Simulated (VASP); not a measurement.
# Sb (Im-3m) in VASP: relaxation of cell and atoms with r2SCAN

Aim: the relaxation of cell and atoms of Sb with r2SCAN.

Everything below comes from runs of VASP 6.6.1. Logs are shortened: lines on timing, memory, paths and dates and some standing lists are left out, and cuts for length are marked.

### 1 The cell of the first run

The structure is cubic, space group Im-3m (No. 229). The conventional cell has a = 3.789 Å, b = 3.789 Å, c = 3.789 Å, α = 90.00°, β = 90.00°, γ = 90.00°. Sb (site symmetry m-3m) has 14 Sb at 3.28 to 3.79 Å within 4.3 Å.

This isn't the form of Sb at room conditions, which is rhombohedral.

### 2 Relaxation of cell and atoms, r2SCAN

File POSCAR:

```
Sb
1.0
   -1.8947404259      1.8947404259      1.8947404259
    1.8947404259     -1.8947404259      1.8947404259
    1.8947404259      1.8947404259     -1.8947404259
Sb
1
Direct
    0.0000000000      0.0000000000      0.0000000000
```

File INCAR.step1:

```
SYSTEM = Sb
PREC = Accurate
ENCUT = 600
ISMEAR = 0
SIGMA = 0.1
LREAL = .FALSE.
LASPH = .TRUE.
NELM = 100
GGA = PE
ALGO = Normal
EDIFF = 1E-4
LWAVE = .TRUE.
LCHARG = .FALSE.
```

File INCAR.step2:

```
SYSTEM = Sb
PREC = Accurate
ENCUT = 600
EDIFF = 1E-6
ISMEAR = 0
SIGMA = 0.1
LREAL = .FALSE.
LASPH = .TRUE.
NELM = 100
ALGO = Normal
ISIF = 3
LWAVE = .FALSE.
LCHARG = .FALSE.
METAGGA = R2SCAN
LMIXTAU = .TRUE.
IBRION = 2
NSW = 80
EDIFFG = -0.01
ISTART = 1
```

File KPOINTS:

```
Automatic mesh
0
G
  16 16 16
  0 0 0
```

Potentials or basis: VASP PAW PBE potentials, release 64 (Sb).

Run with:

```console
> cat potpaw_PBE.64/Sb/POTCAR > POTCAR
> cp INCAR.step1 INCAR
> mpirun -np 1 vasp_std > vasp.out
> cp INCAR.step2 INCAR
> mpirun -np 1 vasp_std > vasp.out
```

OUTCAR:

```text
SYSTEM = Sb
   PREC = Accurate
   ENCUT = 600
   EDIFF = 1E-6
   ISMEAR = 0
   LREAL = .FALSE.
   LASPH = .TRUE.
   NELM = 100
   ISIF = 3
   METAGGA = R2SCAN
   IBRION = 2
   NSW = 80
   EDIFFG = -0.01
   ISTART = 1

 ion  position               nearest neighbor table
   1  0.000  0.000  0.000-

  LATTYP: Found a body centered cubic cell.
 ALAT       =     3.7894808518

  Lattice vectors:

 A1 = (  -1.8947404259,   1.8947404259,   1.8947404259)
 A2 = (   1.8947404259,  -1.8947404259,   1.8947404259)
 A3 = (   1.8947404259,   1.8947404259,  -1.8947404259)

Analysis of symmetry for initial positions (statically):
=====================================================================
 Subroutine PRICEL returns:
 Original cell was already a primitive cell.

 Routine SETGRP: Setting up the symmetry group for a
 body centered cubic supercell.

 Subroutine GETGRP returns: Found 48 space group operations
 (whereof 48 operations were pure point group operations)
 out of a pool of 48 trial point group operations.

The static configuration has the point symmetry O_h .

Analysis of symmetry for dynamics (positions and initial velocities):
=====================================================================
 Subroutine PRICEL returns:
 Original cell was already a primitive cell.

 Routine SETGRP: Setting up the symmetry group for a
 body centered cubic supercell.

 Subroutine GETGRP returns: Found 48 space group operations
 (whereof 48 operations were pure point group operations)
 out of a pool of 48 trial point group operations.

The dynamic configuration has the point symmetry O_h .

 Subroutine INISYM returns: Found 48 space group operations
 (whereof 48 operations are pure point group operations),
 and found     1 'primitive' translations

----------------------------------------------------------------------------------------

                                     Primitive cell

  volume of cell :      27.2088

  direct lattice vectors                    reciprocal lattice vectors
    -1.894740426  1.894740426  1.894740426     0.000000000  0.263888390  0.263888390
     1.894740426 -1.894740426  1.894740426     0.263888390  0.000000000  0.263888390
     1.894740426  1.894740426 -1.894740426     0.263888390  0.263888390  0.000000000

  length of vectors
     3.281786685  3.281786685  3.281786685     0.373194540  0.373194540  0.373194540

  position of ions in fractional coordinates (direct lattice)
     0.000000000  0.000000000  0.000000000

  ion indices of the primitive-cell ions
   primitive index   ion index
                 1           1

----------------------------------------------------------------------------------------

 KPOINTS: Automatic mesh

Automatic generation of k-mesh.
 Grid dimensions read from file:
 generate k-points for:   16   16   16

 Generating k-lattice:

  Cartesian coordinates                     Fractional coordinates (reciprocal lattice)
     0.000000000  0.016493024  0.016493024     0.062500000  0.000000000  0.000000000
     0.016493024  0.000000000  0.016493024     0.000000000  0.062500000  0.000000000
     0.016493024  0.016493024  0.000000000     0.000000000  0.000000000  0.062500000

  Length of vectors
     0.023324659  0.023324659  0.023324659

  Shift w.r.t. Gamma in fractional coordinates (k-lattice)
     0.000000000  0.000000000  0.000000000

 Subroutine IBZKPT returns following result:
 ===========================================

 Found    145 irreducible k-points:

 Following reciprocal coordinates:
            Coordinates               Weight
  0.000000  0.000000  0.000000      1.000000
  0.062500  0.000000  0.000000     12.000000
  0.125000  0.000000  0.000000     12.000000
  0.187500  0.000000  0.000000     12.000000
  0.250000  0.000000  0.000000     12.000000
  0.312500  0.000000  0.000000     12.000000
[... 16 lines left out ...]
  0.187500  0.187500  0.000000     24.000000
  0.250000  0.187500  0.000000     48.000000
 [... further k-points ...]
   k-points           NKPTS =    145   k-points in BZ     NKDIM =    145   number of bands    NBANDS=      6
   number of dos      NEDOS =    301   number of ions     NIONS =      1
   total plane-waves  NPLWV =  21952
   dimension x,y,z NGX =    28 NGY =   28 NGZ =   28
   dimension x,y,z NGXF=    56 NGYF=   56 NGZF=   56
   ions per type =               1
   NGX,Y,Z   is equivalent  to a cutoff of  14.18, 14.18, 14.18 a.u.
   NGXF,Y,Z  is equivalent  to a cutoff of  28.37, 28.37, 28.37 a.u.
 SYSTEM =  Sb
   PREC   = accura    normal or accurate (medium, high low for compatibility)
   ISTART =      1    job   : 0-new  1-cont  2-samecut
   ICHARG =      0    charge: 1-file 2-atom 10-const
   ISPIN  =      1    spin polarized calculation?
   LNONCOLLINEAR =      F non collinear calculations
   LSORBIT =      F    spin-orbit coupling
   LASPH  =      T    aspherical Exc in radial PAW
   ENCUT  =  600.0 eV  44.10 Ry    6.64 a.u.   6.55  6.55  6.55*2*pi/ulx,y,z
   NELM   =    100;   NELMIN=  2; NELMDL=  0     # of ELM steps
   EDIFF  = 0.1E-05   stopping-criterion for ELM
   LREAL  =      F    real-space projection
   EDIFFG = -.1E-01   stopping-criterion for IOM
   NSW    =     80    number of steps for IOM
   IBRION =      2    ionic relax: 0-MD 1-quasi-New 2-CG
   NFREE  =      1    steps in history (QN), initial steepest desc. (CG)
   ISIF   =      3    stress and relaxation
   ISYM   =      2    0-nonsym 1-usesym 2-fastsym
   POTIM  = 0.5000    time-step for ionic-motion
   TEBEG  =    0.0;   TEEND  =   0.0 temperature during run
   PSTRESS=    0.0 pullay stress
   NELECT =       5.0000    total number of electrons
   NUPDOWN=      -1.0000    fix difference up-down
   EMIN   =  10.00;   EMAX   =-10.00  energy-range for DOS
   EFERMI =   0.00;   METHOD = LEGACY
   ISMEAR =     0;   SIGMA  =   0.10  broadening in eV -4-tet -1-fermi 0-gaus
   EFERMI_NEDOS =   21; number of points for ismear=-14 and -15
   IALGO  =     38    algorithm
   IMIX   =      4    mixing-type and parameters
     AMIX     =   0.40;   BMIX     =  1.00
     AMIX_MAG =   1.60;   BMIX_MAG =  1.00
  volume/ion in A,a.u.               =      27.21       183.61
  Fermi-wavevector in a.u.,A,eV,Ry     =   0.930740  1.758844 11.786417  0.866277
  Thomas-Fermi vector in A             =   2.057160
   LORBIT       =      0    0 simple, 1 ext, 2 COOP (PROOUT), +10 PAW based schemes
   METAGGA = R2SCAN    functional components
   LHFCALC =     F    Hartree Fock is set to
   AEXX    =    0.0000 exact exchange contribution
   IVDW    =     0    specifies the selected vdW correction
   LEPSILON=     F    determine dielectric tensor
   LRPA    =     F    only Hartree local field effects (RPA)
 conjugate gradient relaxation of ions
 non-spin polarized calculation
 Gauss-broadening in eV      SIGMA  =   0.10
  energy-cutoff  :      600.00
  volume of cell :       27.21
 maximum number of plane-waves:       941
 NGX is ok and might be reduce to    28
   NGX = 13   NGY = 13   NGZ = 13

--------------------------------------- Ionic step        1  -------------------------------------------

 number of electron       5.0000000 magnetization

 Free energy of the ion-electron system (eV)
  ---------------------------------------------------
  ext. energy  EPLUGINS =         0.00000000
  ---------------------------------------------------
  free energy    TOTEN  =       -25.34627954 eV

  energy without entropy =      -25.34264379  energy(sigma->0) =      -25.34446167

------------------------ aborting loop because EDIFF is reached ----------------------------------------

  FORCE on cell =-STRESS in cart. coord.  units (eV):
  Direction    XX          YY          ZZ          XY          YZ          ZX
  --------------------------------------------------------------------------------------
  -------------------------------------------------------------------------------------
  Total       -0.0958887     -0.0958887     -0.0958887      0.0000000     -0.0000000     -0.0000000
  in kB       -5.6463613     -5.6463613     -5.6463613      0.0000000     -0.0000000     -0.0000000
  external PRESSURE =      -5.6463613 kB  Pullay stress =       0.0000000 kB

 VOLUME and BASIS-vectors are now :
 -----------------------------------------------------------------------------
  energy-cutoff  :      600.00
  volume of cell :       27.21
      direct lattice vectors                 reciprocal lattice vectors
    -1.894740426  1.894740426  1.894740426     0.000000000  0.263888390  0.263888390
     1.894740426 -1.894740426  1.894740426     0.263888390  0.000000000  0.263888390
     1.894740426  1.894740426 -1.894740426     0.263888390  0.263888390  0.000000000
[... 36 lines left out ...]
 POSITION                                       TOTAL-FORCE (eV/Angst)
 -----------------------------------------------------------------------------------
      0.00000      0.00000      0.00000         0.000000      0.000000      0.000000
 -----------------------------------------------------------------------------------
    total drift:                               -0.000000      0.000000      0.000000

  FREE ENERGIE OF THE ION-ELECTRON SYSTEM (eV)
  ---------------------------------------------------
  free  energy   TOTEN  =       -25.3466774608 eV

  energy  without entropy=      -25.3429565414  energy(sigma->0) =      -25.34481700

--------------------------------------- Ionic step        3  -------------------------------------------

 number of electron       5.0000000 magnetization

 Free energy of the ion-electron system (eV)
  ---------------------------------------------------
  ext. energy  EPLUGINS =         0.00000000
  ---------------------------------------------------
  free energy    TOTEN  =       -25.34676931 eV

  energy without entropy =      -25.34306918  energy(sigma->0) =      -25.34491925

 E-fermi :   8.3204     XC(G=0): -10.7736

 val. band max:        8.3145417133   @ k =   0.3125   0.1875   0.1250
 cond. band min:       8.3342198725   @ k =   0.5000   0.5000   0.1875
 fundamental gap:      0.0196781591
 Fermi energy:         8.3204336451

 k-point     1 :       0.0000    0.0000    0.0000
  band No.  band energies     occupation
      1      -5.0762      2.00000
      2      14.1478      0.00000
      3      14.1478      0.00000
      4      14.1478      0.00000
      5      19.3319      0.00000
      6      19.3319      0.00000

 k-point     2 :       0.0625    0.0000    0.0000
  band No.  band energies     occupation
      1      -4.9897      2.00000
      2      13.4701      0.00000
      3      13.8448      0.00000
      4      14.0802      0.00000
      5      18.8366      0.00000
      6      18.9562      0.00000
[... 181 lines left out ...]
 k-point    23 :       0.1875    0.1875    0.0000
  band No.  band energies     occupation
      1      -2.7960      2.00000
      2       6.7946      2.00000
      3       8.9759      0.00000
      4      11.9558      0.00000
      5      17.1050      0.00000
      6      18.1726      0.00000

 k-point    24 :       0.2500    0.1875    0.0000
  band No.  band energies     occupation
      1      -2.0072      2.00000
      2       5.5009      2.00000
      3       8.0168      1.99998
      4      11.5762      0.00000
      5      16.9991      0.00000
      6      18.5106      0.00000

 [... further k-points ...]

------------------------ aborting loop because EDIFF is reached ----------------------------------------

  FORCE on cell =-STRESS in cart. coord.  units (eV):
  Direction    XX          YY          ZZ          XY          YZ          ZX
  --------------------------------------------------------------------------------------
  -------------------------------------------------------------------------------------
  Total        0.0012060      0.0012060      0.0012060      0.0000000      0.0000000      0.0000000
  in kB        0.0717165      0.0717165      0.0717165      0.0000000      0.0000000      0.0000000
  external PRESSURE =       0.0717165 kB  Pullay stress =       0.0000000 kB

 VOLUME and BASIS-vectors are now :
 -----------------------------------------------------------------------------
  energy-cutoff  :      600.00
  volume of cell :       26.94
      direct lattice vectors                 reciprocal lattice vectors
    -1.888531992  1.888531992  1.888531992     0.000000000  0.264755907  0.264755907
     1.888531992 -1.888531992  1.888531992     0.264755907  0.000000000  0.264755907
     1.888531992  1.888531992 -1.888531992     0.264755907  0.264755907  0.000000000

 POSITION                                       TOTAL-FORCE (eV/Angst)
 -----------------------------------------------------------------------------------
      0.00000      0.00000      0.00000        -0.000000      0.000000      0.000000
 -----------------------------------------------------------------------------------
    total drift:                               -0.000000      0.000000     -0.000000

  FREE ENERGIE OF THE ION-ELECTRON SYSTEM (eV)
  ---------------------------------------------------
  free  energy   TOTEN  =       -25.3467693114 eV

  energy  without entropy=      -25.3430691821  energy(sigma->0) =      -25.34491925

 reached required accuracy - stopping structural energy minimisation
```

Wall time 5.7 min (1 thread of Intel Xeon 8259CL, shared host); peak memory 0.19 GiB.

What came out:

| Property | Result |
| --- | --- |
| Free energy | -25.3468 eV |
| Relaxed volume | 26.94 Å³/atom |
| Relaxed cell | a = 3.271 Å, b = 3.271 Å, c = 3.271 Å, α = 109.47°, β = 109.47°, γ = 109.47° |
| Space group after relaxing (to 0.1 Å) | Im-3m (No. 229) |
| Energy gained by relaxing | 0.5 meV/atom |
| Ionic steps | 3 |
| Pressure after relaxing | 0.0 GPa |
| Band gap on the k mesh | zero (an odd number of electrons rules out a gap without spin polarisation) |

Step by step:
```csv
step,energy change (eV),largest force (eV/Å),pressure (GPa),volume (Å³)
1,0.0000,0.0000,-0.56,27.21
2,-0.0004,0.0000,0.28,26.83
3,-0.0005,0.0000,0.01,26.94
```

Final structure:
```
CELL_PARAMETERS angstrom
-1.88853 1.88853 1.88853
1.88853 -1.88853 1.88853
1.88853 1.88853 -1.88853
ATOMIC_POSITIONS crystal
Sb 0.00000 0.00000 0.00000
```

Caveat: the PAW data sets were made with another functional, which shifts forces and pressure a little; spin-orbit coupling is left out, which moves the levels of the heavy elements; an odd number of electrons without spin polarisation forces a metal; a magnetic or distorted state may lie lower.
